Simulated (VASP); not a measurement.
# Si3N4 (P6_3/m) in VASP: relaxation of the atoms with LDA

Aim: the relaxation of the atoms of Si3N4 with LDA.

All numbers are computed with VASP 6.6.1; they aren't measurements. Logs are shortened: lines on timing, memory, paths and dates and some standing lists are left out, and cuts for length are marked.

## 1. The cell of the first run

The structure is hexagonal, space group P6_3/m (No. 176). The conventional cell has a = 7.611 Å, b = 7.611 Å, c = 2.906 Å, α = 90.00°, β = 90.00°, γ = 120.00°. Within 2.3 Å of Si (site symmetry m) lie 4 N at 1.73 to 1.74 Å. N (site symmetry m) has 3 Si at 1.74 Å within 2.3 Å. Within 2.3 Å of N (site symmetry -6) lie 3 Si at 1.73 Å.

## 2. Relaxation of the atoms, LDA

INCAR

```
PREC = Accurate
ENCUT = 520
EDIFF = 1E-6
ISMEAR = 0
SIGMA = 0.01
LREAL = False
LASPH = True
NELM = 60
ALGO = Normal
ISIF = 2
LWAVE = False
LCHARG = False
IBRION = 2
NSW = 80
EDIFFG = -5E-4
```

KPOINTS

```
regular mesh
0
Gamma
  4 4 8
```

POSCAR

```
Si3N4
1.0
    7.6113939090      0.0000000000      0.0000000000
   -3.8056969545      6.5916604834      0.0000000000
    0.0000000000      0.0000000000      2.9058740493
Si N
6 8
Direct
    0.7674659778      0.1738369552      0.2500000000
    0.5936290226      0.7674659778      0.7500000000
    0.8261630448      0.5936290226      0.2500000000
    0.2325340222      0.8261630448      0.7500000000
    0.4063709774      0.2325340222      0.2500000000
    0.1738369552      0.4063709774      0.7500000000
    0.0295161776      0.3301338392      0.2500000000
    0.6993823383      0.0295161776      0.7500000000
    0.6698661608      0.6993823383      0.2500000000
    0.9704838224      0.6698661608      0.7500000000
    0.3006176617      0.9704838224      0.2500000000
    0.3301338392      0.3006176617      0.7500000000
    0.6666666667      0.3333333333      0.2500000000
    0.3333333333      0.6666666667      0.7500000000
```

Potentials or basis: VASP PAW LDA potentials, release 64 (Si, N).

The run is started by

```
> cat potpaw_LDA.64/Si/POTCAR potpaw_LDA.64/N/POTCAR > POTCAR
> mpirun -np 1 vasp_std > vasp.out
```

OUTCAR:

```text
PREC = Accurate
   ENCUT = 520
   EDIFF = 1E-6
   ISMEAR = 0
   LREAL = False
   LASPH = True
   NELM = 60
   ISIF = 2
   IBRION = 2
   NSW = 80
   EDIFFG = -5E-4

 ion  position               nearest neighbor table
   1  0.767  0.174  0.250-  13 1.73   8 1.74   8 1.74   7 1.74   3 3.00   5 3.00   2 3.06   2 3.06
                             6 3.06   6 3.06
   2  0.594  0.767  0.750-  14 1.73   9 1.74   9 1.74   8 1.74   6 3.00   4 3.00   1 3.06   1 3.06
                             3 3.06   3 3.06
   3  0.826  0.594  0.250-  13 1.73  10 1.74  10 1.74   9 1.74   1 3.00   5 3.00   4 3.06   4 3.06
                             2 3.06   2 3.06
   4  0.233  0.826  0.750-  14 1.73  11 1.74  11 1.74  10 1.74   6 3.00   2 3.00   5 3.06   5 3.06
                             3 3.06   3 3.06
   5  0.406  0.233  0.250-  13 1.73  12 1.74  12 1.74  11 1.74   3 3.00   1 3.00   4 3.06   4 3.06
                             6 3.06   6 3.06
   6  0.174  0.406  0.750-  14 1.73   7 1.74   7 1.74  12 1.74   4 3.00   2 3.00   1 3.06   1 3.06
                             5 3.06   5 3.06
   7  0.030  0.330  0.250-   6 1.74   6 1.74   1 1.74
   8  0.699  0.030  0.750-   1 1.74   1 1.74   2 1.74
   9  0.670  0.699  0.250-   2 1.74   2 1.74   3 1.74
  10  0.970  0.670  0.750-   3 1.74   3 1.74   4 1.74
  11  0.301  0.970  0.250-   4 1.74   4 1.74   5 1.74
  12  0.330  0.301  0.750-   5 1.74   5 1.74   6 1.74
  13  0.667  0.333  0.250-   1 1.73   3 1.73   5 1.73
  14  0.333  0.667  0.750-   4 1.73   6 1.73   2 1.73

  LATTYP: Found a hexagonal cell.
 ALAT       =     7.6113939090
 C/A-ratio  =     0.3817794853

  Lattice vectors:

 A1 = (   7.6113939090,   0.0000000000,   0.0000000000)
 A2 = (  -3.8056969545,   6.5916604834,   0.0000000000)
 A3 = (   0.0000000000,   0.0000000000,   2.9058740493)

Analysis of symmetry for initial positions (statically):
=====================================================================
 Subroutine PRICEL returns:
 Original cell was already a primitive cell.

 Routine SETGRP: Setting up the symmetry group for a
 hexagonal supercell.

 Subroutine GETGRP returns: Found 12 space group operations
 (whereof  6 operations were pure point group operations)
 out of a pool of 24 trial point group operations.

The static configuration has the point symmetry S_6 .
 The point group associated with its full space group is C_6h.

Analysis of symmetry for dynamics (positions and initial velocities):
=====================================================================
 Subroutine PRICEL returns:
 Original cell was already a primitive cell.

 Routine SETGRP: Setting up the symmetry group for a
 hexagonal supercell.

 Subroutine GETGRP returns: Found 12 space group operations
 (whereof  6 operations were pure point group operations)
 out of a pool of 24 trial point group operations.

The dynamic configuration has the point symmetry S_6 .
 The point group associated with its full space group is C_6h.

 Subroutine INISYM returns: Found 12 space group operations
 (whereof  6 operations are pure point group operations),
 and found     1 'primitive' translations

----------------------------------------------------------------------------------------

                                     Primitive cell

  volume of cell :     145.7927

  direct lattice vectors                    reciprocal lattice vectors
     7.611393909  0.000000000  0.000000000     0.131381980  0.075853421  0.000000000
    -3.805696955  6.591660483  0.000000000     0.000000000  0.151706843  0.000000000
     0.000000000  0.000000000  2.905874049     0.000000000  0.000000000  0.344130538

  length of vectors
     7.611393909  7.611393909  2.905874049     0.151706843  0.151706843  0.344130538

  position of ions in fractional coordinates (direct lattice)
     0.767465978  0.173836955  0.250000000
     0.593629023  0.767465978  0.750000000
     0.826163045  0.593629023  0.250000000
     0.232534022  0.826163045  0.750000000
     0.406370977  0.232534022  0.250000000
     0.173836955  0.406370977  0.750000000
     0.029516178  0.330133839  0.250000000
     0.699382338  0.029516178  0.750000000
     0.669866161  0.699382338  0.250000000
     0.970483822  0.669866161  0.750000000
     0.300617662  0.970483822  0.250000000
     0.330133839  0.300617662  0.750000000
     0.666666667  0.333333333  0.250000000
     0.333333333  0.666666667  0.750000000

  ion indices of the primitive-cell ions
   primitive index   ion index
                 1           1
                 2           2
                 3           3
                 4           4
                 5           5
                 6           6
                 7           7
                 8           8
                 9           9
                10          10
                11          11
                12          12
                13          13
                14          14

----------------------------------------------------------------------------------------

 KPOINTS: regular mesh

Automatic generation of k-mesh.
 Grid dimensions read from file:
 generate k-points for:    4    4    8

 Generating k-lattice:

  Cartesian coordinates                     Fractional coordinates (reciprocal lattice)
     0.032845495  0.018963355  0.000000000     0.250000000  0.000000000  0.000000000
     0.000000000  0.037926711  0.000000000     0.000000000  0.250000000  0.000000000
     0.000000000  0.000000000  0.043016317     0.000000000  0.000000000  0.125000000

  Length of vectors
     0.037926711  0.037926711  0.043016317

  Shift w.r.t. Gamma in fractional coordinates (k-lattice)
     0.000000000  0.000000000  0.000000000

 Subroutine IBZKPT returns following result:
 ===========================================

 Found     20 irreducible k-points:

 Following reciprocal coordinates:
            Coordinates               Weight
  0.000000  0.000000  0.000000      1.000000
  0.250000  0.000000  0.000000      6.000000
  0.500000  0.000000  0.000000      3.000000
  0.250000  0.250000  0.000000      6.000000
  0.000000  0.000000  0.125000      2.000000
  0.250000  0.000000  0.125000     12.000000
[... 12 lines left out ...]
  0.500000  0.000000  0.500000      3.000000
  0.250000  0.250000  0.500000      6.000000
   k-points           NKPTS =     20   k-points in BZ     NKDIM =     20   number of bands    NBANDS=     40
   number of dos      NEDOS =    301   number of ions     NIONS =     14
   total plane-waves  NPLWV =  86400
   dimension x,y,z NGX =    60 NGY =   60 NGZ =   24
   dimension x,y,z NGXF=   120 NGYF=  120 NGZF=   48
   ions per type =               6   8
   NGX,Y,Z   is equivalent  to a cutoff of  13.11, 13.11, 13.73 a.u.
   NGXF,Y,Z  is equivalent  to a cutoff of  26.21, 26.21, 27.46 a.u.
 SYSTEM =  unknown system
   PREC   = accura    normal or accurate (medium, high low for compatibility)
   ISTART =      0    job   : 0-new  1-cont  2-samecut
   ICHARG =      2    charge: 1-file 2-atom 10-const
   ISPIN  =      1    spin polarized calculation?
   LNONCOLLINEAR =      F non collinear calculations
   LSORBIT =      F    spin-orbit coupling
   LASPH  =      T    aspherical Exc in radial PAW
   ENCUT  =  520.0 eV  38.22 Ry    6.18 a.u.  14.15 14.15  5.40*2*pi/ulx,y,z
   NELM   =     60;   NELMIN=  2; NELMDL= -5     # of ELM steps
   EDIFF  = 0.1E-05   stopping-criterion for ELM
   LREAL  =      F    real-space projection
   EDIFFG = -.5E-03   stopping-criterion for IOM
   NSW    =     80    number of steps for IOM
   IBRION =      2    ionic relax: 0-MD 1-quasi-New 2-CG
   NFREE  =      1    steps in history (QN), initial steepest desc. (CG)
   ISIF   =      2    stress and relaxation
   ISYM   =      2    0-nonsym 1-usesym 2-fastsym
   POTIM  = 0.5000    time-step for ionic-motion
   TEBEG  =    0.0;   TEEND  =   0.0 temperature during run
   PSTRESS=    0.0 pullay stress
   NELECT =      64.0000    total number of electrons
   NUPDOWN=      -1.0000    fix difference up-down
   EMIN   =  10.00;   EMAX   =-10.00  energy-range for DOS
   EFERMI =   0.00;   METHOD = LEGACY
   ISMEAR =     0;   SIGMA  =   0.01  broadening in eV -4-tet -1-fermi 0-gaus
   EFERMI_NEDOS =   21; number of points for ismear=-14 and -15
   IALGO  =     38    algorithm
   IMIX   =      4    mixing-type and parameters
     AMIX     =   0.40;   BMIX     =  1.00
     AMIX_MAG =   1.60;   BMIX_MAG =  1.00
  volume/ion in A,a.u.               =      10.41        70.28
  Fermi-wavevector in a.u.,A,eV,Ry     =   1.244198  2.351194 21.062214  1.548029
  Thomas-Fermi vector in A             =   2.378475
   LORBIT       =      0    0 simple, 1 ext, 2 COOP (PROOUT), +10 PAW based schemes
   GGA     = CA    functional components
   LHFCALC =     F    Hartree Fock is set to
   AEXX    =    0.0000 exact exchange contribution
   IVDW    =     0    specifies the selected vdW correction
   LEPSILON=     F    determine dielectric tensor
   LRPA    =     F    only Hartree local field effects (RPA)
 conjugate gradient relaxation of ions
 non-spin polarized calculation
 Gauss-broadening in eV      SIGMA  =   0.01
  energy-cutoff  :      520.00
  volume of cell :      145.79
 maximum number of plane-waves:      3965
 NGX is ok and might be reduce to    60

--------------------------------------- Ionic step        1  -------------------------------------------

 number of electron      64.0000000 magnetization

 Free energy of the ion-electron system (eV)
  ---------------------------------------------------
  ext. energy  EPLUGINS =         0.00000000
  ---------------------------------------------------
  free energy    TOTEN  =      -126.51875933 eV

  energy without entropy =     -126.51875933  energy(sigma->0) =     -126.51875933

------------------------ aborting loop because EDIFF is reached ----------------------------------------

  FORCE on cell =-STRESS in cart. coord.  units (eV):
  Direction    XX          YY          ZZ          XY          YZ          ZX
  --------------------------------------------------------------------------------------
  -------------------------------------------------------------------------------------
  Total       -3.0112896     -3.0112896     -3.2763030     -0.0000000      0.0000000      0.0000000
  in kB      -33.0923255    -33.0923255    -36.0046698     -0.0000000      0.0000000      0.0000000
  external PRESSURE =     -34.0631069 kB  Pullay stress =       0.0000000 kB
[... 125 lines left out ...]
  FREE ENERGIE OF THE ION-ELECTRON SYSTEM (eV)
  ---------------------------------------------------
  free  energy   TOTEN  =      -126.5190206754 eV

  energy  without entropy=     -126.5190206754  energy(sigma->0) =     -126.51902068

[... ionic steps 4 to 11 ...]

--------------------------------------- Ionic step       12  -------------------------------------------

 number of electron      63.9999999 magnetization

------------------------ aborting loop because EDIFF is reached ----------------------------------------
[... 91 lines left out ...]
--------------------------------------- Ionic step       14  -------------------------------------------

 number of electron      63.9999999 magnetization

 Free energy of the ion-electron system (eV)
  ---------------------------------------------------
  ext. energy  EPLUGINS =         0.00000000
  ---------------------------------------------------
  free energy    TOTEN  =      -126.51932225 eV

  energy without entropy =     -126.51932225  energy(sigma->0) =     -126.51932225

 E-fermi :   6.6437     XC(G=0): -11.1679

 val. band max:        6.5998987203   @ k =   0.0000   0.0000   0.1250
 cond. band min:      10.7649790993   @ k =   0.0000   0.0000   0.0000
 fundamental gap:      4.1650803790
 Fermi energy:         6.6437391435

 k-point     1 :       0.0000    0.0000    0.0000
  band No.  band energies     occupation
      1     -11.4710      2.00000
      2      -9.9731      2.00000
      3      -9.9731      2.00000
      4      -9.3527      2.00000
      5      -9.2023      2.00000
      6      -9.2023      2.00000
[... 890 lines left out ...]
  FREE ENERGIE OF THE ION-ELECTRON SYSTEM (eV)
  ---------------------------------------------------
  free  energy   TOTEN  =      -126.5193222504 eV

  energy  without entropy=     -126.5193222504  energy(sigma->0) =     -126.51932225

 reached required accuracy - stopping structural energy minimisation
```

Run time: 8.9 min. Hardware: 1 thread of Intel Xeon 8481C, shared host; peak memory 0.27 GiB.

Results:

| Quantity | Value |
| --- | --- |
| Free energy | -126.5193 eV |
| Energy gained by relaxing | 0.0 meV/atom |
| Ionic steps | 14 |
| Pressure after relaxing | -3.3 GPa |
| Band gap on the k mesh | 4.17 eV (least direct gap 4.36 eV) |

Stress tensor (GPa, compression positive):
```
-3.23  0.00  0.00
 0.00 -3.23  0.00
 0.00  0.00 -3.49
```

Step by step:
| step | energy change (eV) | largest force (eV/Å) | pressure (GPa) |
| --- | --- | --- | --- |
| 1 | 0.0000 | 0.0192 | -3.41 |
| 2 | -0.0002 | 0.0180 | -3.39 |
| 3 | -0.0003 | 0.0437 | -3.36 |
| 4 | -0.0003 | 0.0397 | -3.36 |
| 5 | -0.0004 | 0.0273 | -3.35 |
| 6 | -0.0006 | 0.0093 | -3.32 |
| 7 | -0.0006 | 0.0041 | -3.31 |
| 8 | -0.0006 | 0.0015 | -3.31 |
| 9 | -0.0006 | 0.0014 | -3.31 |
| 10 | -0.0006 | 0.0014 | -3.31 |
| 11 | -0.0006 | 0.0013 | -3.31 |
| 12 | -0.0006 | 0.0008 | -3.31 |
| 13 | -0.0006 | 0.0013 | -3.31 |
| 14 | -0.0006 | 0.0004 | -3.31 |

Final structure:
```
Si N
1.0
     7.61139    0.00000    0.00000
    -3.80570    6.59166    0.00000
     0.00000    0.00000    2.90587
Si N
6 8
Direct
  0.76824 0.17456 0.25000
  0.59368 0.76824 0.75000
  0.82544 0.59368 0.25000
  0.23176 0.82544 0.75000
  0.40632 0.23176 0.25000
  0.17456 0.40632 0.75000
  0.03025 0.33029 0.25000
  0.69996 0.03025 0.75000
  0.66971 0.69996 0.25000
  0.96975 0.66971 0.75000
  0.30004 0.96975 0.25000
  0.33029 0.30004 0.75000
  0.66667 0.33333 0.25000
  0.33333 0.66667 0.75000
```
